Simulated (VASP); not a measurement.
Wanted: the native input for a VASP 6.6.1 run.

```
Task                   : single point
Functional             : PBE
Potentials or basis    : VASP PAW PBE potentials, release 64 (Sb)
Cutoff                 : 520 eV
k mesh                 : 10 × 10 × 7
Occupations            : fermi-dirac, width 0.05 eV
Spin                   : no spin polarisation
Dipole correction      : no
Further INCAR settings : ALGO = Normal; EDIFF = 1e-06; NBANDS = 12
```

The structure of Sb lies in POSCAR:

```
Sb
1.0
    2.3957138516      2.3957138516      0.0000000000
   -2.3957138516      2.3957138516      0.0000000000
    0.0000000000      0.0000000000      4.7914277032
Sb
2
Direct
    0.0000000000      0.0000000000      0.0000000000
    0.5000000000      0.5000000000      0.5000000000
```

This isn't the form of Sb at room conditions, which is rhombohedral.

One way to write it, as run:

INCAR

```
SYSTEM = Sb
  ALGO = Normal
  EDIFF = 1E-6
  ENCUT = 520
  GGA = PE
  ISIF = 2
  ISMEAR = -1
  LASPH = .True.
  LCHARG = .False.
  LREAL = .False.
  LWAVE = .False.
  NBANDS = 12
  NELM = 60
  PREC = Accurate
  SIGMA = 0.05
```

KPOINTS

```
k-points
0
Gamma
  10 10 7
  0 0 0
```

Potentials or basis: VASP PAW PBE potentials, release 64 (Sb).

Launch:

```bash
$ cat potpaw_PBE.64/Sb/POTCAR > POTCAR
$ mpirun -np 1 vasp_std > vasp.out
```

It gave:

The pressure is -0.2 GPa. The band gap on the k mesh is zero (bands 5 and 6 overlap by 5.86 eV).

Caveat: spin-orbit coupling is left out, which moves the levels of the heavy elements.

Wall time 13 s on 1 thread of Intel(R) Xeon(R) 6975P-C (Granite Rapids) (shared host), peak memory 0.2 GiB.
